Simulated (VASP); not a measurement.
# TaC (Fm-3m) in VASP: vibrations by perturbation theory with LDA

Aim: the vibrations by perturbation theory of TaC with LDA.

All numbers are computed with VASP 6.6.1; they aren't measurements. Logs are shortened: lines on timing, memory, paths and dates and some standing lists are left out, and cuts for length are marked.

## 1. The cell of the first run

Symmetry: Fm-3m, No. 225, cubic system. Conventional cell: a = 4.446 Å, b = 4.446 Å, c = 4.446 Å, α = 90.00°, β = 90.00°, γ = 90.00°. Ta (site symmetry m-3m) has 6 C at 2.22 Å within 2.9 Å. C (site symmetry m-3m) has 6 Ta at 2.22 Å within 2.9 Å.

## 2. Vibrations by perturbation theory, LDA

File INCAR:

```
SYSTEM = TaC
PREC = Accurate
ENCUT = 600
EDIFF = 1E-8
ISMEAR = -1
SIGMA = 0.05
LREAL = .False.
LASPH = .True.
NELM = 120
ALGO = Normal
ISIF = 2
LWAVE = .False.
LCHARG = .False.
GGA = CA
NBANDS = 14
IBRION = 8
NSW = 1
GGA_COMPAT = .False.
```

File KPOINTS:

```
Automatic mesh
0
Gamma
  7 7 7
  0 0 0
```

File POSCAR:

```
TaC
1.0
    0.0000000000      2.2230000000      2.2230000000
    2.2230000000      0.0000000000      2.2230000000
    2.2230000000      2.2230000000      0.0000000000
Ta C
1 1
Direct
    0.0000000000      0.0000000000      0.0000000000
    0.5000000000      0.5000000000      0.5000000000
```

Potentials or basis: VASP PAW LDA potentials, release 64 (Ta_pv, C).

Command:

```
> cat potpaw_LDA.64/Ta_pv/POTCAR potpaw_LDA.64/C/POTCAR > POTCAR
> mpirun -np 1 vasp_std > vasp.out
```

OUTCAR:

```text
SYSTEM = TaC
   PREC = Accurate
   ENCUT = 600
   EDIFF = 1E-8
   ISMEAR = -1
   LREAL = .False.
   LASPH = .True.
   NELM = 120
   ISIF = 2
   GGA = CA
   IBRION = 8
   NSW = 1

 ion  position               nearest neighbor table
   1  0.000  0.000  0.000-   2 2.22   2 2.22   2 2.22   2 2.22   2 2.22   2 2.22
   2  0.500  0.500  0.500-   1 2.22   1 2.22   1 2.22   1 2.22   1 2.22   1 2.22

  LATTYP: Found a face centered cubic cell.
 ALAT       =     4.4460000000

  Lattice vectors:

 A1 = (   0.0000000000,   2.2230000000,   2.2230000000)
 A2 = (   2.2230000000,   0.0000000000,   2.2230000000)
 A3 = (   2.2230000000,   2.2230000000,   0.0000000000)

Analysis of symmetry for initial positions (statically):
=====================================================================
 Subroutine PRICEL returns:
 Original cell was already a primitive cell.

 Routine SETGRP: Setting up the symmetry group for a
 face centered cubic supercell.

 Subroutine GETGRP returns: Found 48 space group operations
 (whereof 48 operations were pure point group operations)
 out of a pool of 48 trial point group operations.

The static configuration has the point symmetry O_h .

Analysis of symmetry for dynamics (positions and initial velocities):
=====================================================================
 Subroutine PRICEL returns:
 Original cell was already a primitive cell.

 Routine SETGRP: Setting up the symmetry group for a
 face centered cubic supercell.

 Subroutine GETGRP returns: Found 48 space group operations
 (whereof 48 operations were pure point group operations)
 out of a pool of 48 trial point group operations.

The dynamic configuration has the point symmetry O_h .

 Subroutine INISYM returns: Found 48 space group operations
 (whereof 48 operations are pure point group operations),
 and found     1 'primitive' translations

----------------------------------------------------------------------------------------

                                     Primitive cell

  volume of cell :      21.9709

  direct lattice vectors                    reciprocal lattice vectors
     0.000000000  2.223000000  2.223000000    -0.224921278  0.224921278  0.224921278
     2.223000000  0.000000000  2.223000000     0.224921278 -0.224921278  0.224921278
     2.223000000  2.223000000  0.000000000     0.224921278  0.224921278 -0.224921278

  length of vectors
     3.143796749  3.143796749  3.143796749     0.389575080  0.389575080  0.389575080

  position of ions in fractional coordinates (direct lattice)
     0.000000000  0.000000000  0.000000000
     0.500000000  0.500000000  0.500000000

  ion indices of the primitive-cell ions
   primitive index   ion index
                 1           1
                 2           2

----------------------------------------------------------------------------------------

 KPOINTS: Automatic mesh

Automatic generation of k-mesh.
 Grid dimensions read from file:
 generate k-points for:    7    7    7

 Generating k-lattice:

  Cartesian coordinates                     Fractional coordinates (reciprocal lattice)
    -0.032131611  0.032131611  0.032131611     0.142857143  0.000000000  0.000000000
     0.032131611 -0.032131611  0.032131611     0.000000000  0.142857143  0.000000000
     0.032131611  0.032131611 -0.032131611     0.000000000  0.000000000  0.142857143

  Length of vectors
     0.055653583  0.055653583  0.055653583

  Shift w.r.t. Gamma in fractional coordinates (k-lattice)
     0.000000000  0.000000000  0.000000000

 Subroutine IBZKPT returns following result:
 ===========================================

 Found     20 irreducible k-points:

 Following reciprocal coordinates:
            Coordinates               Weight
  0.000000  0.000000  0.000000      1.000000
  0.142857  0.000000  0.000000      8.000000
  0.285714  0.000000  0.000000      8.000000
  0.428571  0.000000  0.000000      8.000000
  0.142857  0.142857  0.000000      6.000000
  0.285714  0.142857  0.000000     24.000000
[... 12 lines left out ...]
 -0.428571  0.428571  0.142857     24.000000
 -0.285714  0.428571  0.142857     24.000000
   k-points           NKPTS =     20   k-points in BZ     NKDIM =     20   number of bands    NBANDS=     14
   number of dos      NEDOS =    301   number of ions     NIONS =      2
   total plane-waves  NPLWV =  21952
   dimension x,y,z NGX =    28 NGY =   28 NGZ =   28
   dimension x,y,z NGXF=    56 NGYF=   56 NGZF=   56
   ions per type =               1   1
   NGX,Y,Z   is equivalent  to a cutoff of  14.81, 14.81, 14.81 a.u.
   NGXF,Y,Z  is equivalent  to a cutoff of  29.61, 29.61, 29.61 a.u.
 SYSTEM =  TaC
   PREC   = accura    normal or accurate (medium, high low for compatibility)
   ISTART =      0    job   : 0-new  1-cont  2-samecut
   ICHARG =      2    charge: 1-file 2-atom 10-const
   ISPIN  =      1    spin polarized calculation?
   LNONCOLLINEAR =      F non collinear calculations
   LSORBIT =      F    spin-orbit coupling
   LASPH  =      T    aspherical Exc in radial PAW
   ENCUT  =  600.0 eV  44.10 Ry    6.64 a.u.   6.28  6.28  6.28*2*pi/ulx,y,z
   NELM   =    120;   NELMIN=  2; NELMDL= -5     # of ELM steps
   EDIFF  = 0.1E-07   stopping-criterion for ELM
   LREAL  =      F    real-space projection
   EDIFFG = 0.1E-06   stopping-criterion for IOM
   NSW    =      1    number of steps for IOM
   IBRION =      8    ionic relax: 0-MD 1-quasi-New 2-CG
   NFREE  =      0    steps in history (QN), initial steepest desc. (CG)
   ISIF   =      2    stress and relaxation
   ISYM   =      2    0-nonsym 1-usesym 2-fastsym
   POTIM  = 0.5000    time-step for ionic-motion
   TEBEG  =    0.0;   TEEND  =   0.0 temperature during run
   PSTRESS=    0.0 pullay stress
   NELECT =      15.0000    total number of electrons
   NUPDOWN=      -1.0000    fix difference up-down
   EMIN   =  10.00;   EMAX   =-10.00  energy-range for DOS
   EFERMI =   0.00;   METHOD = LEGACY
   ISMEAR =    -1;   SIGMA  =   0.05  broadening in eV -4-tet -1-fermi 0-gaus
   EFERMI_NEDOS =   21; number of points for ismear=-14 and -15
   IALGO  =     38    algorithm
   IMIX   =      4    mixing-type and parameters
     AMIX     =   0.40;   BMIX     =  1.00
     AMIX_MAG =   1.60;   BMIX_MAG =  1.00
  volume/ion in A,a.u.               =      10.99        74.13
  Fermi-wavevector in a.u.,A,eV,Ry     =   1.441526  2.724089 28.272865  2.077997
  Thomas-Fermi vector in A             =   2.560148
   LORBIT       =      0    0 simple, 1 ext, 2 COOP (PROOUT), +10 PAW based schemes
   GGA     = CA    functional components
   LHFCALC =     F    Hartree Fock is set to
   AEXX    =    0.0000 exact exchange contribution
   IVDW    =     0    specifies the selected vdW correction
   LEPSILON=     F    determine dielectric tensor
   LRPA    =     F    only Hartree local field effects (RPA)
 non-spin polarized calculation
  energy-cutoff  :      600.00
  volume of cell :       21.97
 maximum number of plane-waves:       748
 NGX is ok and might be reduce to    28
   NGX = 13   NGY = 13   NGZ = 13

--------------------------------------- Ionic step        1  -------------------------------------------

 number of electron      14.9999999 magnetization

 Free energy of the ion-electron system (eV)
  ---------------------------------------------------
  ext. energy  EPLUGINS =         0.00000000
  ---------------------------------------------------
  free energy    TOTEN  =       -24.29085367 eV

  energy without entropy =      -24.28587036  energy(sigma->0) =      -24.28836201

 E-fermi :   8.3234     XC(G=0): -13.4098

 val. band max:        8.3028870457   @ k =  -0.4286   0.2857   0.0000
 cond. band min:       8.5937824589   @ k =   0.4286   0.1429   0.0000
 fundamental gap:      0.2908954132
 Fermi energy:         8.3233702180

 k-point     1 :       0.0000    0.0000    0.0000
  band No.  band energies     occupation
      1     -26.4790      2.00000
      2     -26.4790      2.00000
      3     -26.4790      2.00000
      4      -6.2947      2.00000
      5       6.9815      2.00000
      6       6.9815      2.00000
      7       6.9815      2.00000
      8       7.9396      1.99907
      9       7.9396      1.99907
     10       7.9396      1.99907
     11       8.9926      0.00000
     12       8.9926      0.00000
     13      15.1949      0.00000
     14      18.4932      0.00000
[... 311 lines left out ...]
      3     -26.7065      2.00000
      4      -3.1857      2.00000
      5       2.4434      2.00000
      6       3.4616      2.00000
      7       3.8528      2.00000
      8       9.1461      0.00000
      9      10.5668      0.00000
     10      12.4270      0.00000
     11      13.9878      0.00000
     12      15.0807      0.00000
     13      20.3376      0.00000
     14      20.6223      0.00000

------------------------ aborting loop because EDIFF is reached ----------------------------------------

  FORCE on cell =-STRESS in cart. coord.  units (eV):
  Direction    XX          YY          ZZ          XY          YZ          ZX
  --------------------------------------------------------------------------------------
  -------------------------------------------------------------------------------------
  Total       -0.8125964     -0.8125964     -0.8125964      0.0000000     -0.0000000      0.0000000
  in kB      -59.2566526    -59.2566526    -59.2566526      0.0000000     -0.0000000      0.0000000
  external PRESSURE =     -59.2566526 kB  Pullay stress =       0.0000000 kB

 VOLUME and BASIS-vectors are now :
 -----------------------------------------------------------------------------
  energy-cutoff  :      600.00
  volume of cell :       21.97
      direct lattice vectors                 reciprocal lattice vectors
     0.000000000  2.223000000  2.223000000    -0.224921278  0.224921278  0.224921278
     2.223000000  0.000000000  2.223000000     0.224921278 -0.224921278  0.224921278
     2.223000000  2.223000000  0.000000000     0.224921278  0.224921278 -0.224921278

 POSITION                                       TOTAL-FORCE (eV/Angst)
 -----------------------------------------------------------------------------------
      0.00000      0.00000      0.00000         0.000000     -0.000000      0.000000
      2.22300      2.22300      2.22300        -0.000000      0.000000     -0.000000
 -----------------------------------------------------------------------------------
    total drift:                                0.000000      0.000000      0.000000

  FREE ENERGIE OF THE ION-ELECTRON SYSTEM (eV)
  ---------------------------------------------------
  free  energy   TOTEN  =       -24.2908536680 eV

  energy  without entropy=      -24.2858703583  energy(sigma->0) =      -24.28836201

[... ionic steps 2 to 3 ...]

--------------------------------------- Ionic step        4  -------------------------------------------

------------------------ aborting loop because EDIFF is reached ----------------------------------------

[... ionic steps 5 to 6 ...]

--------------------------------------- Ionic step        7  -------------------------------------------

 Free energy of the ion-electron system (eV)
  ---------------------------------------------------
  ---------------------------------------------------
  free energy    TOTEN  =        -0.12061054 eV

  energy without entropy =       -0.12061054

------------------------ aborting loop because EDIFF is reached ----------------------------------------

 INTERNAL STRAIN TENSOR  FOR ION    2  DIRECTION 1   (eV/Angst):
 -----------------------------------------------------------------------------
    -0.00699  0.00000  0.00000
    -0.00000  0.00423 -0.00000
     0.00000 -0.00000  0.00423

 INTERNAL STRAIN TENSOR FOR ION    2 for displacements in x,y,z  (eV/Angst):
          X           Y           Z          XY          YZ          ZX
  --------------------------------------------------------------------------------
  x     0.00000     0.00000     0.00000     0.00000     0.00000     0.00000
  y     0.00000     0.00000     0.00000     0.00000     0.00000     0.00000
  z     0.00000     0.00000     0.00000     0.00000     0.00000     0.00000

 SECOND DERIVATIVES (NOT SYMMETRIZED)
 ------------------------------------
               1X          1Y          1Z          2X          2Y          2Z
  1X   -12.554155    0.000000    0.000000   12.554155    0.000000    0.000000
  1Y     0.000000  -12.554155    0.000000    0.000000   12.554155    0.000000
  1Z     0.000000    0.000000  -12.554155    0.000000    0.000000   12.554155
  2X    12.557538    0.000000    0.000000  -12.557538    0.000000    0.000000
  2Y     0.000000   12.557538    0.000000    0.000000  -12.557538    0.000000
  2Z     0.000000    0.000000   12.557538    0.000000    0.000000  -12.557538

 Eigenvectors and eigenvalues of the dynamical matrix
 ----------------------------------------------------

   1 f  =   16.506895 THz   103.715879 2PiTHz  550.610745 cm-1    68.267001 meV
             X         Y         Z           dx          dy          dz
      0.000000  0.000000  0.000000    -0.249461   -0.000000   -0.000000
      2.223000  2.223000  2.223000     0.968385   -0.000000   -0.000000
[... 21 lines left out ...]
   6 f/i=    0.000537 THz     0.003375 2PiTHz    0.017919 cm-1     0.002222 meV
             X         Y         Z           dx          dy          dz
      0.000000  0.000000  0.000000     0.766274    0.587576    0.073130
      2.223000  2.223000  2.223000     0.197396    0.151362    0.018839

--------------------------------------------------------------------------------------------------------

 ELASTIC MODULI CONTR FROM IONIC RELAXATION (kBar)
 Direction    XX          YY          ZZ          XY          YZ          ZX
 --------------------------------------------------------------------------------
 XX           0.0000      0.0000      0.0000      0.0000      0.0000      0.0000
 YY           0.0000      0.0000      0.0000      0.0000      0.0000      0.0000
 ZZ           0.0000      0.0000      0.0000      0.0000      0.0000      0.0000
 XY           0.0000      0.0000      0.0000      0.0000      0.0000      0.0000
 YZ           0.0000      0.0000      0.0000      0.0000      0.0000      0.0000
 ZX           0.0000      0.0000      0.0000      0.0000      0.0000      0.0000
 --------------------------------------------------------------------------------
```

It took 1.8 min on 1 thread of Intel Xeon 8259CL, shared host; peak memory 0.15 GiB.

Results:

```yaml
Highest_phonon_frequency_at_Γ: 551 cm⁻¹
```

Phonon frequencies in cm⁻¹ (negative: imaginary):
```tsv
q point	frequencies
(0.000, 0.000, 0.000)	0 0 0 551 551 551
```

Caveat: the cell stands under pressure or tension, which shifts response properties; spin-orbit coupling is left out, which moves the levels of the heavy elements.
